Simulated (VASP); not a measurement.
# GaSi7O15 (a cell with a defect) in VASP: further runs

GaSi7O15 (a cell with a defect) is run at these levels: PBE; tasks: single point.

Everything below comes from runs of VASP 6.6.1. Logs are shortened: lines on timing, memory, paths and dates and some standing lists are left out, and cuts for length are marked.

### 1 The cell of the first run

The cell holds a defect, 23 atoms: a = 8.726 Å, b = 8.726 Å, c = 7.186 Å, α = 65.69°, β = 65.69°, γ = 48.63°.

### 2 Single point, PBE

Contents of INCAR:

```
SYSTEM = GaSi7O15
PREC = Accurate ; ENCUT = 520
EDIFF = 1E-6 ; ISMEAR = -1
SIGMA = 0.01 ; LREAL = .False.
LASPH = .True. ; NELM = 120
ALGO = Normal ; ISIF = 2
LWAVE = .False. ; LCHARG = .False.
GGA = PE ; NBANDS = 82
NELECT = 130.0 ; GGA_COMPAT = .False.
```

Contents of KPOINTS:

```
Automatic mesh
0
Gamma
  1 1 1
  0 0 0
```

Contents of POSCAR:

```
GaSi7O15
1.0
    0.0000000000      5.0813926900      7.0944098900
    5.0813926900      0.0000000000      7.0944098900
    5.0813926900      5.0813926900      0.0000000000
Si Ga O
7 1 15
Direct
    0.2410271973      0.2462812687      0.4400386465
    0.7616551481      0.7360783018      0.9571576917
    0.0379633922      0.7016692314      0.1537464518
    0.6816974012      0.0315894089      0.5120536765
    0.4067047590      0.8372259042      0.3577464922
    0.9438361305      0.3185996660      0.8859838750
    0.0076061821      0.0015338311      0.3052582425
    0.4770115816      0.6003779573      0.8283144195
    0.1086394896      0.2324242546      0.6750582569
    0.5670077907      0.7556249787      0.1426931161
    0.9042826516      0.8788051875      0.3162722983
    0.4654355932      0.1859840557      0.4379002204
    0.8705329500      0.7979910264      1.0214034908
    0.2152954772      0.8234940929      0.3992136132
    0.7135139339      0.3857543803      0.9147292476
    0.0486352067      0.1214392631      0.0766985431
    0.5188009287      0.6996966115      0.5557405077
    0.2994751568      0.0845519917      0.3234483591
    0.9345658929      0.5043802856      0.9062109513
    0.2335730131      0.7050288021      1.0097792302
    0.7945476008      0.1391449970      0.4710786541
    0.1013716985      0.4812697142      0.3080503098
    0.6726434099      0.8920061060      0.7406823136
```

Potentials or basis: VASP PAW PBE potentials, release 64 (Si, Ga_d, O).

Started as:

```console
cat potpaw_PBE.64/Si/POTCAR potpaw_PBE.64/Ga_d/POTCAR potpaw_PBE.64/O/POTCAR > POTCAR
mpirun -np 1 vasp_gam > vasp.out
```

OUTCAR:

```text
SYSTEM = GaSi7O15
   PREC = Accurate
   ENCUT = 520
   EDIFF = 1E-6
   ISMEAR = -1
   LREAL = .False.
   LASPH = .True.
   NELM = 120
   ISIF = 2
   GGA = PE
   NELECT = 130.0

 ion  position               nearest neighbor table
   1  0.241  0.246  0.440-   9 1.62  18 1.62  22 1.62  12 1.65   5 3.07   4 3.14
   2  0.762  0.736  0.957-  19 1.62  10 1.62  13 1.63  23 1.65   6 3.04   3 3.07   5 3.13
   3  0.038  0.702  0.154-  20 1.60  22 1.61  13 1.62  11 1.76   7 3.05   2 3.07
   4  0.682  0.032  0.512-  12 1.59  23 1.60  21 1.64  11 1.84   7 2.49   1 3.14
   5  0.407  0.837  0.358-  17 1.62  10 1.63  18 1.64  14 1.65   7 2.89   1 3.07   2 3.13
   6  0.944  0.319  0.886-  15 1.62   9 1.63  19 1.63  16 1.64   2 3.04   7 3.09
   7  0.008  0.002  0.305-  16 1.59  14 1.61  21 1.65  11 1.76   4 2.49   5 2.89   3 3.05   6 3.09

   8  0.477  0.600  0.828-  15 1.77  17 1.78  20 1.78
   9  0.109  0.232  0.675-   1 1.62   6 1.63
  10  0.567  0.756  0.143-   2 1.62   5 1.63
  11  0.904  0.879  0.316-   3 1.76   7 1.76   4 1.84
  12  0.465  0.186  0.438-   4 1.59   1 1.65
  13  0.871  0.798  0.021-   3 1.62   2 1.63
  14  0.215  0.823  0.399-   7 1.61   5 1.65
  15  0.714  0.386  0.915-   6 1.62   8 1.77
  16  0.049  0.121  0.077-   7 1.59   6 1.64
  17  0.519  0.700  0.556-   5 1.62   8 1.78
  18  0.299  0.085  0.323-   1 1.62   5 1.64
  19  0.935  0.504  0.906-   2 1.62   6 1.63
  20  0.234  0.705  0.010-   3 1.60   8 1.78
  21  0.795  0.139  0.471-   4 1.64   7 1.65
  22  0.101  0.481  0.308-   3 1.61   1 1.62
  23  0.673  0.892  0.741-   4 1.60   2 1.65

  LATTYP: Found a body centered tetragonal cell.
 ALAT       =     7.1861744579
 C/A-ratio  =     1.9744608015

  Lattice vectors:

 A1 = (  -5.0813926900,   0.0000000000,   7.0944098900)
 A2 = (   5.0813926900,   0.0000000000,   7.0944098900)
 A3 = (   0.0000000000,   5.0813926900,  -7.0944098900)

Analysis of symmetry for initial positions (statically):
=====================================================================
 Subroutine PRICEL returns:
 Original cell was already a primitive cell.

 Routine SETGRP: Setting up the symmetry group for a
 body centered tetragonal supercell.

 Subroutine GETGRP returns: Found  1 space group operations
 (whereof  1 operations were pure point group operations)
 out of a pool of 16 trial point group operations.

The static configuration has the point symmetry C_1 .

Analysis of symmetry for dynamics (positions and initial velocities):
=====================================================================
 Subroutine PRICEL returns:
 Original cell was already a primitive cell.

 Routine SETGRP: Setting up the symmetry group for a
 body centered tetragonal supercell.

 Subroutine GETGRP returns: Found  1 space group operations
 (whereof  1 operations were pure point group operations)
 out of a pool of 16 trial point group operations.

The dynamic configuration has the point symmetry C_1 .

 Subroutine INISYM returns: Found  1 space group operations
 (whereof  1 operations are pure point group operations),
 and found     1 'primitive' translations

----------------------------------------------------------------------------------------

                                     Primitive cell

  volume of cell :     366.3632

  direct lattice vectors                    reciprocal lattice vectors
     0.000000000  5.081392690  7.094409890    -0.098398221  0.098398221  0.070478025
     5.081392690  0.000000000  7.094409890     0.098398221 -0.098398221  0.070478025
     5.081392690  5.081392690  0.000000000     0.098398221  0.098398221 -0.070478025

  length of vectors
     8.726465685  8.726465685  7.186174458     0.155985806  0.155985806  0.155985806

  position of ions in fractional coordinates (direct lattice)
     0.241027197  0.246281269  0.440038646
     0.761655148  0.736078302  0.957157692
     0.037963392  0.701669231  0.153746452
     0.681697401  0.031589409  0.512053677
     0.406704759  0.837225904  0.357746492
     0.943836131  0.318599666  0.885983875
[... 15 lines left out ...]
     0.101371699  0.481269714  0.308050310
     0.672643410  0.892006106  0.740682314

  ion indices of the primitive-cell ions
   primitive index   ion index
                 1           1
                 2           2
                 3           3
                 4           4
                 5           5
                 6           6
[... 15 lines left out ...]
                22          22
                23          23

----------------------------------------------------------------------------------------

 KPOINTS: Automatic mesh

Automatic generation of k-mesh.
 Grid dimensions read from file:
 generate k-points for:    1    1    1

 Generating k-lattice:

  Cartesian coordinates                     Fractional coordinates (reciprocal lattice)
    -0.098398221  0.098398221  0.070478025     1.000000000  0.000000000  0.000000000
     0.098398221 -0.098398221  0.070478025     0.000000000  1.000000000  0.000000000
     0.098398221  0.098398221 -0.070478025    -0.000000000 -0.000000000  1.000000000

  Length of vectors
     0.155985806  0.155985806  0.155985806

  Shift w.r.t. Gamma in fractional coordinates (k-lattice)
     0.000000000  0.000000000  0.000000000

 Subroutine IBZKPT returns following result:
 ===========================================

 Found      1 irreducible k-points:

 Following reciprocal coordinates:
            Coordinates               Weight
  0.000000  0.000000  0.000000      1.000000
   k-points           NKPTS =      1   k-points in BZ     NKDIM =      1   number of bands    NBANDS=     82
   number of dos      NEDOS =    301   number of ions     NIONS =     23
   total plane-waves  NPLWV = 264600
   dimension x,y,z NGX =    70 NGY =   70 NGZ =   54
   dimension x,y,z NGXF=   140 NGYF=  140 NGZF=  108
   ions per type =               7   1  15
   NGX,Y,Z   is equivalent  to a cutoff of  13.34, 13.34, 12.49 a.u.
   NGXF,Y,Z  is equivalent  to a cutoff of  26.67, 26.67, 24.98 a.u.
 SYSTEM =  GaSi7O15
   PREC   = accura    normal or accurate (medium, high low for compatibility)
   ISTART =      0    job   : 0-new  1-cont  2-samecut
   ICHARG =      2    charge: 1-file 2-atom 10-const
   ISPIN  =      1    spin polarized calculation?
   LNONCOLLINEAR =      F non collinear calculations
   LSORBIT =      F    spin-orbit coupling
   LASPH  =      T    aspherical Exc in radial PAW
   ENCUT  =  520.0 eV  38.22 Ry    6.18 a.u.  16.23 16.23 13.36*2*pi/ulx,y,z
   NELM   =    120;   NELMIN=  2; NELMDL= -5     # of ELM steps
   EDIFF  = 0.1E-05   stopping-criterion for ELM
   LREAL  =      F    real-space projection
   EDIFFG = 0.1E-04   stopping-criterion for IOM
   NSW    =      0    number of steps for IOM
   IBRION =     -1    ionic relax: 0-MD 1-quasi-New 2-CG
   NFREE  =      0    steps in history (QN), initial steepest desc. (CG)
   ISIF   =      2    stress and relaxation
   ISYM   =      2    0-nonsym 1-usesym 2-fastsym
   POTIM  = 0.5000    time-step for ionic-motion
   TEBEG  =    0.0;   TEEND  =   0.0 temperature during run
   PSTRESS=    0.0 pullay stress
   NELECT =     130.0000    total number of electrons
   NUPDOWN=      -1.0000    fix difference up-down
   EMIN   =  10.00;   EMAX   =-10.00  energy-range for DOS
   EFERMI =   0.00;   METHOD = LEGACY
   ISMEAR =    -1;   SIGMA  =   0.01  broadening in eV -4-tet -1-fermi 0-gaus
   EFERMI_NEDOS =   21; number of points for ismear=-14 and -15
   IALGO  =     38    algorithm
   IMIX   =      4    mixing-type and parameters
     AMIX     =   0.40;   BMIX     =  1.00
     AMIX_MAG =   1.60;   BMIX_MAG =  1.00
  volume/ion in A,a.u.               =      15.93       107.49
  Fermi-wavevector in a.u.,A,eV,Ry     =   1.159005  2.190202 18.276609  1.343293
  Thomas-Fermi vector in A             =   2.295602
   LORBIT       =      0    0 simple, 1 ext, 2 COOP (PROOUT), +10 PAW based schemes
   GGA     = PE    functional components
   LHFCALC =     F    Hartree Fock is set to
   AEXX    =    0.0000 exact exchange contribution
   IVDW    =     0    specifies the selected vdW correction
   LEPSILON=     F    determine dielectric tensor
   LRPA    =     F    only Hartree local field effects (RPA)
 non-spin polarized calculation
  energy-cutoff  :      520.00
  volume of cell :      366.36
 maximum number of plane-waves:      4932
 NGX is ok and might be reduce to    70
   NGX = 33   NGY = 33   NGZ = 27

 number of electron     130.0000003 magnetization

 Free energy of the ion-electron system (eV)
  ---------------------------------------------------
  ext. energy  EPLUGINS =         0.00000000
  ---------------------------------------------------
  free energy    TOTEN  =      -176.09649112 eV

  energy without entropy =     -176.09649112  energy(sigma->0) =     -176.09649112

 E-fermi :  -0.3520     XC(G=0):  -7.9574

 val. band max:       -0.6544811669   @ k =   0.0000   0.0000   0.0000
 cond. band min:       3.8161267063   @ k =   0.0000   0.0000   0.0000
 fundamental gap:      4.4706078732
 Fermi energy:        -0.3519693769

 k-point     1 :       0.0000    0.0000    0.0000
  band No.  band energies     occupation
      1     -20.4935      2.00000
      2     -19.3767      2.00000
      3     -19.0602      2.00000
      4     -18.9936      2.00000
      5     -18.9814      2.00000
      6     -18.7755      2.00000
[... 69 lines left out ...]
     76       8.6407      0.00000
     77       8.7925      0.00000
 [bands above 77 left out]

------------------------ aborting loop because EDIFF is reached ----------------------------------------

  FORCE on cell =-STRESS in cart. coord.  units (eV):
  Direction    XX          YY          ZZ          XY          YZ          ZX
  --------------------------------------------------------------------------------------
  -------------------------------------------------------------------------------------
  Total      -11.8185160     -5.8950063     -3.7553022     -0.1090103      0.7065084      3.6775170
  in kB      -51.6846689    -25.7800091    -16.4226668     -0.4767232      3.0896988     16.0824973
  external PRESSURE =     -31.2957816 kB  Pullay stress =       0.0000000 kB

 VOLUME and BASIS-vectors are now :
 -----------------------------------------------------------------------------
  energy-cutoff  :      520.00
  volume of cell :      366.36
      direct lattice vectors                 reciprocal lattice vectors
     0.000000000  5.081392690  7.094409890    -0.098398221  0.098398221  0.070478025
     5.081392690  0.000000000  7.094409890     0.098398221 -0.098398221  0.070478025
     5.081392690  5.081392690  0.000000000     0.098398221  0.098398221 -0.070478025

 POSITION                                       TOTAL-FORCE (eV/Angst)
 -----------------------------------------------------------------------------------
      3.48746      3.46076      3.45717        -0.000893     -0.011471      0.026227
      8.60400      8.73396     10.62553         0.003974     -0.054046      0.010165
      4.34670      0.97415      5.24726         0.048085     -0.011402     -0.026102
      2.76246      6.06592      5.06035         0.005552     -0.026982     -0.049449
      6.07212      3.88448      8.82495        -0.042202     -0.008666     -0.005188
      6.12096      9.29803      8.95624        -0.043746      0.039680      0.013865
[... 15 lines left out ...]
      4.01085      2.08043      4.13350         0.000164      0.009301      0.011756
      8.29633      7.18166     11.10026         0.003553      0.044000     -0.003545
 -----------------------------------------------------------------------------------
    total drift:                               -0.001061     -0.000164      0.001141

  FREE ENERGIE OF THE ION-ELECTRON SYSTEM (eV)
  ---------------------------------------------------
  free  energy   TOTEN  =      -176.0964911224 eV

  energy  without entropy=     -176.0964911224  energy(sigma->0) =     -176.09649112
```

It took 66 s on 1 thread of AMD EPYC 7R13 (Zen 3), shared host; peak memory 0.53 GiB.

What came out:

- Free energy: -176.0965 eV
- Largest force: 0.070 eV/Å

Forces in eV/Å, atoms in the order of the input:
```
Si  -0.001 -0.011  0.026
Si   0.004 -0.054  0.010
Si   0.048 -0.011 -0.026
Si   0.006 -0.027 -0.049
Si  -0.042 -0.009 -0.005
Si  -0.044  0.040  0.014
Si  -0.029  0.012  0.021
Ga  -0.010  0.011 -0.001
O    0.017 -0.009  0.008
O    0.014  0.009  0.005
O   -0.014 -0.014 -0.007
O   -0.002 -0.025 -0.031
O   -0.001  0.004 -0.012
O   -0.005  0.016  0.003
O    0.016 -0.017 -0.008
O    0.008 -0.019 -0.004
O    0.010  0.015 -0.005
O   -0.002  0.009 -0.009
O   -0.011  0.000 -0.012
O   -0.019  0.013  0.035
O    0.054  0.014  0.042
O    0.000  0.009  0.012
O    0.004  0.044 -0.004
```

Levels at points of the mesh, in eV from the Fermi level:
```tsv
k point	band 62	band 63	band 64	band 65	band 66	band 67	band 68	band 69
(0.00, 0.00, 0.00)	-0.55	-0.50	-0.38	-0.30	4.17	6.22	6.30	7.28
```

Caveat: the k points lie up to 0.98 Å⁻¹ apart; the cell carries a net charge on a neutralising background, which shifts energy and pressure; the cell is charged against a uniform background, so pressure and absolute levels hang on convention.

### 3 Single point, PBE

Contents of INCAR:

```
ALGO = Normal ; EDIFF = 1E-6
ENCUT = 520 ; GGA = PE
GGA_COMPAT = F ; ISIF = 2
ISMEAR = -1 ; LASPH = T
LCHARG = F ; LREAL = F
LWAVE = F ; NBANDS = 82
NELECT = 130.0 ; NELM = 120
PREC = Accurate ; SIGMA = 0.01
```

Contents of KPOINTS:

```
k-points
0
Gamma
  1 1 1
```

Contents of POSCAR:

```
GaSi7O15
1.0
    0.0000000000      5.0813926900      7.0944098900
    5.0813926900      0.0000000000      7.0944098900
    5.0813926900      5.0813926900      0.0000000000
Si Ga O
7 1 15
Direct
    0.2341841634      0.2592759065      0.4991067329
    0.7275946993      0.7668099326      1.0115832268
    0.1292536714      0.6095048838      0.0991941324
    0.6557423241      0.0504600349      0.5681323849
    0.3799439603      0.8699972099      0.3808382181
    0.8841027469      0.3630115497      0.8916682967
    0.0504372314     -0.0368311667      0.2258937050
    0.4975589119      0.5296129196      0.7587075074
    0.0147314544      0.3880680799      0.6544055731
    0.4894501360      0.9085812935      0.1360846719
    1.1556550066      0.7561548846      0.1503761161
    0.4143906556      0.2191760638      0.5833659260
    0.8832384701      0.7257080353      1.1215457734
    0.1627905717      0.9143042281      0.3937060765
    0.7042149418      0.3520272427      0.8950438629
    0.0423810311      0.1474284133      0.0333596218
    0.5466116350      0.6328751905      0.4878801511
    0.3212926521      0.0248085794      0.5109339160
    0.7801497180      0.5627046065      0.9828181427
    0.2536121692      0.5692724809      0.8653926680
    0.8040661588      0.0482997313      0.3495473007
    0.2299651047      0.3854126460      0.2618177888
    0.7454767397      0.9068856388      0.7702594905
```

Potentials or basis: VASP PAW PBE potentials, release 64 (Si, Ga_d, O).

Started as:

```console
cat potpaw_PBE.64/Si/POTCAR potpaw_PBE.64/Ga_d/POTCAR potpaw_PBE.64/O/POTCAR > POTCAR
mpirun -np 1 vasp_gam > vasp.out
```

It took 53 s on 1 thread of AMD EPYC 7R13 (Zen 3), shared host; peak memory 0.53 GiB.

It converged, with:

```
Free energy   : -175.4536 eV
Largest force : 0.294 eV/Å
```

Forces in eV/Å, atoms in the order of the input:
```
Si   0.175  0.026  0.077
Si   0.140 -0.060  0.050
Si   0.007  0.229  0.004
Si  -0.036 -0.057  0.286
Si   0.071 -0.066  0.034
Si   0.026 -0.215  0.003
Si  -0.071 -0.162 -0.231
Ga  -0.188  0.005 -0.079
O   -0.131  0.048  0.051
O    0.011 -0.005  0.121
O    0.111  0.038  0.092
O    0.017 -0.266 -0.121
O   -0.017 -0.129 -0.148
O   -0.011  0.018  0.072
O    0.080  0.032  0.081
O   -0.034  0.187 -0.086
O   -0.027  0.141 -0.074
O   -0.072 -0.021 -0.050
O   -0.158  0.105 -0.086
O   -0.147 -0.092  0.064
O    0.057  0.131  0.013
O    0.189 -0.014 -0.015
O    0.008  0.127 -0.059
```

Levels at points of the mesh, in eV from the Fermi level:
| k point | band 62 | band 63 | band 64 | band 65 | band 66 | band 67 | band 68 | band 69 |
| --- | --- | --- | --- | --- | --- | --- | --- | --- |
| (0.00, 0.00, 0.00) | -0.70 | -0.61 | -0.39 | -0.26 | 3.71 | 4.93 | 5.31 | 6.93 |

Caveat: the k points lie up to 0.98 Å⁻¹ apart; the cell carries a net charge on a neutralising background, which shifts energy and pressure; the cell is charged against a uniform background, so pressure and absolute levels hang on convention.

### 4 Single point, PBE

Contents of INCAR:

```
PREC = Accurate ; ENCUT = 520
EDIFF = 1E-6 ; ISMEAR = -1
SIGMA = 0.01 ; LREAL = False
LASPH = True ; NELM = 120
ALGO = Normal ; ISIF = 2
LWAVE = False ; LCHARG = False
GGA = PE ; NELECT = 130.0
NBANDS = 82 ; GGA_COMPAT = False
```

Contents of KPOINTS:

```
regular mesh
0
Gamma
  1 1 1
```

Contents of POSCAR:

```
GaSi7O15
1.0
    0.0000000000      5.0813926900      7.0944098900
    5.0813926900      0.0000000000      7.0944098900
    5.0813926900      5.0813926900      0.0000000000
Si Ga O
7 1 15
Direct
    0.2595454249      0.2212574964      0.4754605524
    0.7768237612      0.7080079815      0.9871009238
    0.1070968102      0.6278135038      0.1435590783
    0.6789789469      0.0241187141      0.5892347876
    0.3864547528      0.8495303589      0.3423993678
    0.9021779567      0.3415928624      0.8465260979
    0.0100394306     -0.0080839473      0.2237767833
    0.4818374895      0.5730203656      0.7867934535
    0.1342597192      0.2051587860      0.7098466630
    0.6218378595      0.7178835757      0.2073657185
    0.9616364504      0.8631756483      0.1807714197
    0.4906458976      0.1361306869      0.4916676736
    0.9958402693      0.6329675074      1.0076421657
    0.2445313302      0.8791707287      0.2246225308
    0.7474392272      0.3653841256      0.7523743997
   -0.0863434324      0.2203421743      0.0834099846
    0.3564157503      0.7335546799      0.5760758497
    0.3178454997      0.0716675173      0.3460508386
    0.8176994481      0.5730358143      0.8484286228
    0.3436831053      0.5788556402      1.0453378641
    0.8685000897      0.0299815457      0.4611450317
    0.1280665307      0.4595386492      0.3625062615
    0.6628534746      0.9420411081      0.8319676233
```

Started as:

```console
cat potpaw_PBE.64/Si/POTCAR potpaw_PBE.64/Ga_d/POTCAR potpaw_PBE.64/O/POTCAR > POTCAR
mpirun -np 1 vasp_gam > vasp.out
```

It took 53 s on 1 thread of AMD EPYC 7R13 (Zen 3), shared host; peak memory 0.53 GiB.

The run converged. Its results:

```yaml
Free_energy: -174.8364 eV
Largest_force: 2.140 eV/Å
```

Forces on the atoms (eV/Å):
```
Si  -0.501  0.291 -0.069
Si  -0.356 -0.005  0.115
Si  -0.625  1.221  1.643
Si   0.852  0.198 -0.216
Si  -0.325 -0.142  0.333
Si  -0.295 -0.239  0.100
Si   0.638 -0.176  0.128
Ga  -0.012 -0.229 -0.327
O    0.085  0.550 -0.103
O    0.104  0.414  0.113
O    0.065 -0.346 -0.678
O    0.005 -0.266  0.129
O   -0.538 -0.082 -0.087
O   -0.381 -0.069  0.078
O   -0.497  0.056  0.116
O    0.426  0.087 -0.231
O    0.224  0.495 -0.695
O   -0.048 -0.403  0.297
O   -0.215 -0.200  0.169
O    0.346 -0.744 -1.836
O    0.351  0.567  0.332
O    0.358 -0.746  0.533
O    0.338 -0.233  0.154
```

Levels at points of the mesh, in eV from the Fermi level:
```csv
k point,band 61,band 62,band 63,band 64,band 65,band 66,band 67,band 68,band 69,band 70
"(0.00, 0.00, 0.00)",-0.91,-0.77,-0.65,-0.39,-0.28,3.75,5.01,5.56,6.77,7.37
```

Caveat: the k points lie up to 0.98 Å⁻¹ apart; the cell carries a net charge on a neutralising background, which shifts energy and pressure; the cell is charged against a uniform background, so pressure and absolute levels hang on convention.

[end of part 1 of 2]
